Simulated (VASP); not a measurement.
Input of a VASP 6.6.1 run:

INCAR

```
ALGO = Normal
EDIFF = 1E-6
ENCUT = 520
GGA = PE
ISIF = 2
ISMEAR = 0
LASPH = True
LCHARG = False
LREAL = False
LWAVE = False
NBANDS = 32
NELM = 100
PREC = Accurate
SIGMA = 0.1
```

The input KPOINTS:

```
k-points
0
Gamma
  6 6 8
```

Contents of POSCAR:

```
Nd2AlAs3
1.0
    5.8921581640      0.0000000000      0.0000000000
   -2.9460790820      5.1027586531      0.0000000000
    0.0000000000      0.0000000000      5.0228468111
Nd Al As
2 1 3
Direct
    0.3333333333      0.6666666667      0.0000000000
    0.6666666667      0.3333333333      0.0000000000
    0.0000000000      0.0000000000      0.0000000000
    0.5000000000      0.0000000000      0.5000000000
    0.5000000000      0.5000000000      0.5000000000
    0.0000000000      0.5000000000      0.5000000000
```

Potentials or basis: VASP PAW PBE potentials, release 64 (Nd, Al, As).

Launch:

```sh
$ cat potpaw_PBE.64/Nd/POTCAR potpaw_PBE.64/Al/POTCAR potpaw_PBE.64/As/POTCAR > POTCAR
$ mpirun -np 1 vasp_std > vasp.out
```

Question: What does it give for the band gap on the k mesh?

Answer: Zero (band 23 reaches 4.87 eV, above the bottom of band 24 at 4.73 eV).

Question: What does it give for the pressure?

Answer: -4.1 GPa.

Stress tensor (GPa, compression positive):
```
-3.09  0.00  0.00
 0.00 -3.09  0.00
 0.00  0.00 -6.13
```

Caveat: spin-orbit coupling is left out, which moves the levels of the heavy elements; without U or exact exchange the f levels are misplaced, which can close gaps and shift moments and volumes. Spin polarisation is off, so any magnetic state and its effect on volume and gap are missing.

Cost: the PBE single point behind this (6 atoms in its input) took 15 min on one MPI rank of AMD EPYC 7R43 (Zen 3). The host was shared with other jobs.
